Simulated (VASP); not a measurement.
# Os (P6_3/mmc) in VASP: notebook

Runs on Os. Level: BLYP. Tasks: single point.

Program: VASP 6.6.1. These are calculated values, not measurements. Logs are shortened: lines on timing, memory, paths and dates and some standing lists are left out, and cuts for length are marked.

### Step 1. The cell of the first run

Symmetry: P6_3/mmc, No. 194, hexagonal system. Conventional cell: a = 2.667 Å, b = 2.667 Å, c = 8.552 Å, α = 90.00°, β = 90.00°, γ = 120.00°. Within 3.5 Å of Os (site symmetry -3m) lie 12 Os at 2.63 to 2.67 Å. Os (site symmetry -6m2) has 12 Os at 2.63 to 2.67 Å within 3.5 Å.

### Step 2. Single point, BLYP (13.17 Å³/atom)

Contents of INCAR:

```
  AGGAC = 1.0
  AGGAX = 1.0
  ALDAC = 0.0
  ALDAX = 1.0
  ALGO = Normal
  EDIFF = 1E-6
  ENCUT = 520
  GGA = B5
  ISIF = 2
  ISMEAR = -1
  LASPH = True
  LCHARG = False
  LREAL = False
  LWAVE = False
  NBANDS = 24
  NELM = 100
  PREC = Accurate
  SIGMA = 0.1
```

Contents of KPOINTS:

```
k-points
0
Gamma
  15 15 4
```

Contents of POSCAR:

```
Os
1.0
    2.6674935650      0.0000000000      0.0000000000
   -1.3337467825      2.3101171917      0.0000000000
    0.0000000000      0.0000000000      8.5519332263
Os
4
Direct
    0.0000000000      1.0000000000      0.0000000000
    1.0000000000      1.0000000000      0.5000000000
    0.3333333333      0.6666666667      0.2500000000
    0.6666666667      0.3333333333      0.7500000000
```

Potentials or basis: VASP PAW PBE potentials, release 64 (Os).

Launch:

```console
> cat potpaw_PBE.64/Os/POTCAR > POTCAR
> mpirun -np 1 vasp_std > vasp.out
```

OUTCAR:

```text
EDIFF = 1E-6
   ENCUT = 520
   GGA = B5
   ISIF = 2
   ISMEAR = -1
   LASPH = True
   LREAL = False
   NELM = 100
   PREC = Accurate

 ion  position               nearest neighbor table
   1  0.000  0.000  0.000-   3 2.63   4 2.63   3 2.63   4 2.63   4 2.63   3 2.63
   2  0.000  0.000  0.500-   3 2.63   4 2.63   3 2.63   4 2.63   4 2.63   3 2.63
   3  0.333  0.667  0.250-   1 2.63   2 2.63   1 2.63   2 2.63   1 2.63   2 2.63
   4  0.667  0.333  0.750-   1 2.63   2 2.63   1 2.63   2 2.63   1 2.63   2 2.63

  LATTYP: Found a hexagonal cell.
 ALAT       =     2.6674935650
 C/A-ratio  =     3.2059808273

  Lattice vectors:

 A1 = (   2.6674935650,   0.0000000000,   0.0000000000)
 A2 = (  -1.3337467825,   2.3101171917,   0.0000000000)
 A3 = (   0.0000000000,   0.0000000000,   8.5519332263)

Analysis of symmetry for initial positions (statically):
=====================================================================
 Subroutine PRICEL returns:
 Original cell was already a primitive cell.

 Routine SETGRP: Setting up the symmetry group for a
 hexagonal supercell.

 Subroutine GETGRP returns: Found 24 space group operations
 (whereof 12 operations were pure point group operations)
 out of a pool of 24 trial point group operations.

The static configuration has the point symmetry D_3d.
 The point group associated with its full space group is D_6h.

Analysis of symmetry for dynamics (positions and initial velocities):
=====================================================================
 Subroutine PRICEL returns:
 Original cell was already a primitive cell.

 Routine SETGRP: Setting up the symmetry group for a
 hexagonal supercell.

 Subroutine GETGRP returns: Found 24 space group operations
 (whereof 12 operations were pure point group operations)
 out of a pool of 24 trial point group operations.

The dynamic configuration has the point symmetry D_3d.
 The point group associated with its full space group is D_6h.

 Subroutine INISYM returns: Found 24 space group operations
 (whereof 12 operations are pure point group operations),
 and found     1 'primitive' translations

----------------------------------------------------------------------------------------

                                     Primitive cell

  volume of cell :      52.6989

  direct lattice vectors                    reciprocal lattice vectors
     2.667493565  0.000000000  0.000000000     0.374883753  0.216439236  0.000000000
    -1.333746783  2.310117192  0.000000000     0.000000000  0.432878472  0.000000000
     0.000000000  0.000000000  8.551933226     0.000000000  0.000000000  0.116932625

  length of vectors
     2.667493565  2.667493565  8.551933226     0.432878472  0.432878472  0.116932625

  position of ions in fractional coordinates (direct lattice)
     0.000000000  0.000000000  0.000000000
     0.000000000  0.000000000  0.500000000
     0.333333333  0.666666667  0.250000000
     0.666666667  0.333333333  0.750000000

  ion indices of the primitive-cell ions
   primitive index   ion index
                 1           1
                 2           2
                 3           3
                 4           4

----------------------------------------------------------------------------------------

 KPOINTS: k-points

Automatic generation of k-mesh.
 Grid dimensions read from file:
 generate k-points for:   15   15    4

 Generating k-lattice:

  Cartesian coordinates                     Fractional coordinates (reciprocal lattice)
     0.024992250  0.014429282  0.000000000     0.066666667  0.000000000  0.000000000
     0.000000000  0.028858565  0.000000000     0.000000000  0.066666667  0.000000000
     0.000000000  0.000000000  0.029233156     0.000000000  0.000000000  0.250000000

  Length of vectors
     0.028858565  0.028858565  0.029233156

  Shift w.r.t. Gamma in fractional coordinates (k-lattice)
     0.000000000  0.000000000  0.000000000

 Subroutine IBZKPT returns following result:
 ===========================================

 Found     81 irreducible k-points:

 Following reciprocal coordinates:
            Coordinates               Weight
  0.000000  0.000000  0.000000      1.000000
  0.066667  0.000000  0.000000      6.000000
  0.133333  0.000000  0.000000      6.000000
  0.200000  0.000000  0.000000      6.000000
  0.266667  0.000000  0.000000      6.000000
  0.333333 -0.000000  0.000000      6.000000
[... 16 lines left out ...]
  0.333333  0.200000  0.000000     12.000000
  0.400000  0.200000  0.000000      6.000000
 [... further k-points ...]
   k-points           NKPTS =     81   k-points in BZ     NKDIM =     81   number of bands    NBANDS=     24
   number of dos      NEDOS =    301   number of ions     NIONS =      4
   total plane-waves  NPLWV =  25600
   dimension x,y,z NGX =    20 NGY =   20 NGZ =   64
   dimension x,y,z NGXF=    40 NGYF=   40 NGZF=  128
   ions per type =               4
   NGX,Y,Z   is equivalent  to a cutoff of  12.46, 12.46, 12.44 a.u.
   NGXF,Y,Z  is equivalent  to a cutoff of  24.93, 24.93, 24.88 a.u.
 SYSTEM =  unknown system
   PREC   = accura    normal or accurate (medium, high low for compatibility)
   ISTART =      0    job   : 0-new  1-cont  2-samecut
   ICHARG =      2    charge: 1-file 2-atom 10-const
   ISPIN  =      1    spin polarized calculation?
   LNONCOLLINEAR =      F non collinear calculations
   LSORBIT =      F    spin-orbit coupling
   LASPH  =      T    aspherical Exc in radial PAW
   ENCUT  =  520.0 eV  38.22 Ry    6.18 a.u.   4.96  4.96 15.90*2*pi/ulx,y,z
   NELM   =    100;   NELMIN=  2; NELMDL= -5     # of ELM steps
   EDIFF  = 0.1E-05   stopping-criterion for ELM
   LREAL  =      F    real-space projection
   EDIFFG = 0.1E-04   stopping-criterion for IOM
   NSW    =      0    number of steps for IOM
   IBRION =     -1    ionic relax: 0-MD 1-quasi-New 2-CG
   NFREE  =      0    steps in history (QN), initial steepest desc. (CG)
   ISIF   =      2    stress and relaxation
   ISYM   =      2    0-nonsym 1-usesym 2-fastsym
   POTIM  = 0.5000    time-step for ionic-motion
   TEBEG  =    0.0;   TEEND  =   0.0 temperature during run
   PSTRESS=    0.0 pullay stress
   NELECT =      32.0000    total number of electrons
   NUPDOWN=      -1.0000    fix difference up-down
   EMIN   =  10.00;   EMAX   =-10.00  energy-range for DOS
   EFERMI =   0.00;   METHOD = LEGACY
   ISMEAR =    -1;   SIGMA  =   0.10  broadening in eV -4-tet -1-fermi 0-gaus
   EFERMI_NEDOS =   21; number of points for ismear=-14 and -15
   IALGO  =     38    algorithm
   IMIX   =      4    mixing-type and parameters
     AMIX     =   0.40;   BMIX     =  1.00
     AMIX_MAG =   1.60;   BMIX_MAG =  1.00
  volume/ion in A,a.u.               =      13.17        88.91
  Fermi-wavevector in a.u.,A,eV,Ry     =   1.386301  2.619729 26.148098  1.921831
  Thomas-Fermi vector in A             =   2.510630
   LORBIT       =      0    0 simple, 1 ext, 2 COOP (PROOUT), +10 PAW based schemes
   GGA     = B5    functional components
   LHFCALC =     F    Hartree Fock is set to
   AEXX    =    0.0000 exact exchange contribution
   IVDW    =     0    specifies the selected vdW correction
   LEPSILON=     F    determine dielectric tensor
   LRPA    =     F    only Hartree local field effects (RPA)
 non-spin polarized calculation
  energy-cutoff  :      520.00
  volume of cell :       52.70
 maximum number of plane-waves:      1449
 NGX is ok and might be reduce to    20

 number of electron      31.9999998 magnetization

 Free energy of the ion-electron system (eV)
  ---------------------------------------------------
  ext. energy  EPLUGINS =         0.00000000
  ---------------------------------------------------
  free energy    TOTEN  =       -36.97695186 eV

  energy without entropy =      -36.87688258  energy(sigma->0) =      -36.92691722

 E-fermi :  11.0246     XC(G=0): -13.6839

 val. band max:       11.0194862667   @ k =   0.2667   0.2667   0.2500
 cond. band min:      11.0278391511   @ k =   0.2667   0.2000   0.2500
 fundamental gap:      0.0083528844
 Fermi energy:        11.0245825130

 k-point     1 :       0.0000    0.0000    0.0000
  band No.  band energies     occupation
      1      -0.2604      2.00000
      2       2.1888      2.00000
      3       2.1958      2.00000
      4       2.7103      2.00000
      5       7.1144      2.00000
      6       7.1479      2.00000
[... 16 lines left out ...]
     23      13.4077      0.00000
     24      13.4077      0.00000

 k-point     2 :       0.0667    0.0000    0.0000
  band No.  band energies     occupation
      1      -0.0638      2.00000
      2       2.3768      2.00000
      3       2.3825      2.00000
      4       2.8932      2.00000
      5       6.7605      2.00000
      6       6.9787      2.00000
[... 16 lines left out ...]
     23      13.4429      0.00000
     24      14.3563      0.00000

 k-point     3 :       0.1333    0.0000    0.0000
  band No.  band energies     occupation
      1       0.4986      2.00000
      2       2.8793      2.00000
      3       2.8801      2.00000
      4       3.3918      2.00000
      5       6.1593      2.00000
      6       6.5611      2.00000
[... 16 lines left out ...]
     23      13.5447      0.00000
     24      16.0241      0.00000

 k-point     4 :       0.2000    0.0000    0.0000
  band No.  band energies     occupation
      1       1.3344      2.00000
      2       3.4184      2.00000
      3       3.4485      2.00000
      4       4.0219      2.00000
      5       5.6523      2.00000
      6       6.0657      2.00000
[... 16 lines left out ...]
     23      13.6877      0.00000
     24      17.7802      0.00000

 k-point     5 :       0.2667    0.0000    0.0000
  band No.  band energies     occupation
      1       2.2394      2.00000
      2       3.6010      2.00000
      3       3.6052      2.00000
      4       4.2960      2.00000
      5       5.4142      2.00000
      6       5.5790      2.00000
[... 451 lines left out ...]
 k-point    22 :       0.2667    0.2000    0.0000
  band No.  band energies     occupation
      1       3.8730      2.00000
      2       3.9053      2.00000
      3       4.6226      2.00000
      4       4.8517      2.00000
      5       4.8661      2.00000
      6       5.5652      2.00000
[... 16 lines left out ...]
     23      16.1115      0.00000
     24      20.2723      0.00000

 k-point    23 :       0.3333    0.2000    0.0000
  band No.  band energies     occupation
      1       3.6738      2.00000
      2       3.7830      2.00000
      3       4.5805      2.00000
      4       4.9938      2.00000
      5       5.3434      2.00000
      6       5.5519      2.00000
[... 16 lines left out ...]
     23      17.6144      0.00000
     24      18.7063      0.00000

 k-point    24 :       0.4000    0.2000    0.0000
  band No.  band energies     occupation
      1       3.5781      2.00000
      2       3.7497      2.00000
      3       4.4950      2.00000
      4       5.1921      2.00000
      5       5.5085      2.00000
      6       5.6867      2.00000
[... 16 lines left out ...]
     23      18.2682      0.00000
     24      18.5006      0.00000

 [... further k-points ...]
[... 5 lines left out ...]
  --------------------------------------------------------------------------------------
  -------------------------------------------------------------------------------------
  Total       20.6516051     20.6516051     22.2304054      0.0000000     -0.0000000      0.0000000
  in kB      627.8598320    627.8598320    675.8592654      0.0000000     -0.0000000      0.0000000
  external PRESSURE =     643.8596432 kB  Pullay stress =       0.0000000 kB

 VOLUME and BASIS-vectors are now :
 -----------------------------------------------------------------------------
  energy-cutoff  :      520.00
  volume of cell :       52.70
      direct lattice vectors                 reciprocal lattice vectors
     2.667493565  0.000000000  0.000000000     0.374883753  0.216439236  0.000000000
    -1.333746783  2.310117192  0.000000000     0.000000000  0.432878472  0.000000000
     0.000000000  0.000000000  8.551933226     0.000000000  0.000000000  0.116932625

 POSITION                                       TOTAL-FORCE (eV/Angst)
 -----------------------------------------------------------------------------------
      0.00000      0.00000      0.00000         0.000000      0.000000      0.000000
      0.00000      0.00000      4.27597         0.000000      0.000000      0.000000
     -0.00000      1.54008      2.13798        -0.000000      0.000000      0.000000
      1.33375      0.77004      6.41395         0.000000     -0.000000      0.000000
 -----------------------------------------------------------------------------------
    total drift:                                0.000000     -0.000000      0.000000

  FREE ENERGIE OF THE ION-ELECTRON SYSTEM (eV)
  ---------------------------------------------------
  free  energy   TOTEN  =       -36.9769518574 eV

  energy  without entropy=      -36.8768825797  energy(sigma->0) =      -36.92691722
```

Wall time 2.4 min (1 thread of AMD EPYC 7R13, shared host); peak memory 0.22 GiB.

Results:

| Property | Result |
| --- | --- |
| Free energy | -36.9770 eV |
| Pressure | 64.4 GPa |
| Band gap on the k mesh | zero (bands 16 and 17 overlap by 3.96 eV) |

Caveat: the cell stands under pressure; the PAW data sets were made with another functional, which shifts forces and pressure a little; spin-orbit coupling is left out, which moves the levels of the heavy elements.

(Part 1 of 2 ends here.)
